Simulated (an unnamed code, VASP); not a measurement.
# C: VASP beside the unnamed code

File INCAR:

```
ALGO = Normal ; EDIFF = 1E-6
ENCUT = 520 ; ISIF = 2
ISMEAR = 0 ; LASPH = T
LCHARG = F ; LREAL = F
LWAVE = F ; NBANDS = 36
NELM = 60 ; PREC = Accurate
SIGMA = 0.05
```

The input KPOINTS:

```
k-points
0
Gamma
  12 12 2
```

Contents of POSCAR:

```
C
1.0
    2.6666000000      0.0000000000      0.0000000000
   -1.3333000000      2.3093433417      0.0000000000
    0.0000000000      0.0000000000     12.7015000000
C
12
Direct
    0.0000000000      0.0000000000      0.1868599868
    0.0000000000      0.0000000000      0.6868599868
    0.0000000000      0.0000000000      0.3131400132
    0.0000000000      0.0000000000      0.8131400132
    0.3333333333      0.6666666667      0.5207718743
    0.6666666667      0.3333333333      0.0207718743
    0.3333333333      0.6666666667      0.9792281257
    0.6666666667      0.3333333333      0.4792281257
    0.3333333333      0.6666666667      0.6450609412
    0.6666666667      0.3333333333      0.1450609412
    0.3333333333      0.6666666667      0.8549390588
    0.6666666667      0.3333333333      0.3549390588
```

Input for the unnamed code:

```yaml
crystal:
  lattice:
    - [2.6666, 0.0, 0.0]
    - [-1.3333, 2.3093433417, 0.0]
    - [0.0, 0.0, 12.7015]
  atoms:
    - { symbol: C, position: [0.0, 0.0, 0.1868599868] }
    - { symbol: C, position: [0.0, 0.0, 0.6868599868] }
    - { symbol: C, position: [0.0, 0.0, 0.3131400132] }
    - { symbol: C, position: [0.0, 0.0, 0.8131400132] }
    - { symbol: C, position: [0.3333333333, 0.6666666667, 0.5207718743] }
    - { symbol: C, position: [0.6666666667, 0.3333333333, 0.0207718743] }
    - { symbol: C, position: [0.3333333333, 0.6666666667, 0.9792281257] }
    - { symbol: C, position: [0.6666666667, 0.3333333333, 0.4792281257] }
    - { symbol: C, position: [0.3333333333, 0.6666666667, 0.6450609412] }
    - { symbol: C, position: [0.6666666667, 0.3333333333, 0.1450609412] }
    - { symbol: C, position: [0.3333333333, 0.6666666667, 0.8549390588] }
    - { symbol: C, position: [0.6666666667, 0.3333333333, 0.3549390588] }
basis:
  ecutwfc: 520.0
kpoints:
  mp_grid: { grid: [12, 12, 2] }
hamiltonian:
  xc: lda
  pseudopotentials: { kind: paw, paw: { folder: soft_1 } }
scf:
  occupations: { method: gaussian, width: 0.05 }
output:
  forces: true
  stress: true
  eigenvalues: true
  write_density: true
  write_potential: true
  elf: true
  volumetric_format: npy
```

Alike in both runs: task single point; functional LDA; k mesh 12 × 12 × 2; occupations gaussian, width 0.05 eV; no spin polarisation.

```csv
,VASP,unnamed code
version,VASP 6.6.1,unnamed code
potentials or method,"VASP PAW LDA potentials, release 64 (C), cutoff 520 eV","scalar-relativistic, plane waves, PAW"
valence electrons in the cell,48,48
```

|  | VASP | unnamed code | unnamed code less VASP |
| --- | --- | --- | --- |
| gap on the k mesh at the Fermi level (eV) | 3.76 | 3.77 | +0.009 |
| least direct gap on the mesh (eV) | 4.63 | 4.64 | +0.003 |
| rms of the force components (eV/Å) | 0.044 | 0.048 | +0.0044 |

LDA's correlation is that of Perdew and Zunger in VASP and of Perdew and Wang (1992) in the unnamed code. Atom by atom the forces differ by 0.005 eV/Å (rms over components).

Cost of the runs:

- unnamed code: 11 s of wall time on 2 threads of an Arm Neoverse N1, started by `dft run input.yaml --threads 2 --pin off --max-ram 4096MiB --backend cpu --events-out ev --progress --plain --runs-dir out`.

Each run was timed once on a shared host, so it is rough. A time includes anything else that the run computed. The unnamed code was a development build. These times show the scale of the cost.
